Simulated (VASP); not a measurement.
Here is a VASP 6.6.1 calculation.

Contents of INCAR:

```
ALGO     = Normal         # electronic algorithm
EDIFF    = 1E-6           # SCF threshold, eV
ENCUT    = 520            # plane-wave cutoff, eV
ISIF     = 2              # what is computed and relaxed
ISMEAR   = 0              # smearing method
LASPH    = True           # aspherical terms in the spheres
LCHARG   = True           # write CHGCAR
LELF     = True           # ELF
LREAL    = Auto         
LVHAR    = True         
LWAVE    = False          # write WAVECAR
NBANDS   = 168            # bands
NELECT   = 260.0        
NELM     = 80             # most SCF steps
PREC     = Accurate       # precision mode
SIGMA    = 0.05           # smearing width, eV
```

File KPOINTS:

```
k-points
0
Gamma
  1 1 1
```

File POSCAR:

```
Si62Sn
1.0
   10.8600000000      0.0000000000      0.0000000000
    0.0000000000     10.8600000000      0.0000000000
    0.0000000000      0.0000000000     10.8600000000
Si Sn
62 1
Direct
    0.5039066209     -0.0039066209      0.0069196999
    0.6248058201      0.1278270786      0.1265112779
    0.7490059520      0.2515214179     -0.0009940480
    0.8726953803      0.3784594883      0.1226953803
    0.7482352915      0.0033123782      0.2507566754
    0.8763101085      0.1274493928      0.3745696192
    0.0007566754      0.0033123782     -0.0017647085
    0.1245696192      0.1274493928      0.1263101085
    0.2499419626      0.2500580374     -0.0009357872
    0.3725506072      0.3754303808      0.1263101085
    0.4966876218      0.4992433246     -0.0017647085
    0.6164466255      0.6311071431      0.1188928569
    0.8688928569      0.8835533745      0.1188928569
    0.2485255868      0.0033974287      0.2505868391
    0.3752190653      0.1247809347      0.3769193524
    0.4966025713      0.2514744132      0.2505868391
    0.6236981589      0.3770466778      0.3729533222
    0.7475388766      0.5069073652      0.2430926348
    0.8726953803      0.6273046197      0.3715405117
    0.5004664308     -0.0004664308      0.5016073013
    0.6254301587      0.1200627259      0.6299372741
    0.7490642128      0.2500580374      0.4999419626
    0.8763101085      0.3754303808      0.6225506072
    0.7569196999     -0.0039066209      0.7539066209
    0.8765112779      0.1278270786      0.8748058201
   -0.0069073652      0.5069073652     -0.0024611234
    0.1215405117      0.6273046197      0.1226953803
    0.2484785821      0.7509940480     -0.0009940480
    0.3721729214      0.8751941799      0.1265112779
   -0.0020256914      0.2537305853      0.2479743086
    0.1240540156      0.3759459844      0.3740540156
    0.2462694147      0.5020256914      0.2479743086
    0.3725506072      0.6236898915      0.3745696192
    0.4966876218      0.7517647085      0.2507566754
    0.6240177024      0.8759822976      0.3745598316
    0.0005868391      0.0033974287      0.4985255868
    0.1269193524      0.1247809347      0.6252190653
    0.2492094388      0.2507905612      0.4992094388
    0.3752190653      0.3730806476      0.6252190653
    0.4966025713      0.4994131609      0.4985255868
    0.6248058201      0.6234887221      0.6221729214
    0.7490059520      0.7509940480      0.4984785821
    0.8765112779      0.8751941799      0.6221729214
    0.2516073013     -0.0004664308      0.7504664308
    0.3799372741      0.1200627259      0.8754301587
    0.5004664308      0.2483926987      0.7504664308
    0.6240177024      0.3754401684      0.8740177024
    0.7482352915      0.4992433246      0.7466876218
    0.8688928569      0.6311071431      0.8664466255
   -0.0069073652      0.7524611234      0.2430926348
    0.1229533222      0.8763018411      0.3729533222
   -0.0020256914      0.5020256914      0.4962694147
    0.1245696192      0.6236898915      0.6225506072
    0.2499419626      0.7509357872      0.4999419626
    0.3799372741      0.8745698413      0.6299372741
    0.0005868391      0.2514744132      0.7466025713
    0.1229533222      0.3770466778      0.8736981589
    0.2485255868      0.4994131609      0.7466025713
    0.3721729214      0.6234887221      0.8748058201
    0.5039066209      0.7430803001      0.7539066209
    0.0007566754      0.7517647085      0.7466876218
    0.1245598316      0.8759822976      0.8740177024
    0.6854269170      0.8145730830     -0.0645730830
```

Potentials or basis: VASP PAW LDA potentials, release 64 (Si, Sn_d).

The run is started by

```bash
$ cat potpaw_LDA.64/Si/POTCAR potpaw_LDA.64/Sn_d/POTCAR > POTCAR
$ mpirun -np 1 vasp_gam > vasp.out
```

(1) Estimate the largest force.

## Answers

(1) 0.017 eV/Å.

Caveat: the k points lie up to 0.58 Å⁻¹ apart; the cell carries a net charge on a neutralising background, which shifts energy and pressure.

Run time: the LDA single point behind this (63 atoms in its input) took 11 min on one MPI rank of Intel Xeon 8259CL. The host was shared, so the time is rough.
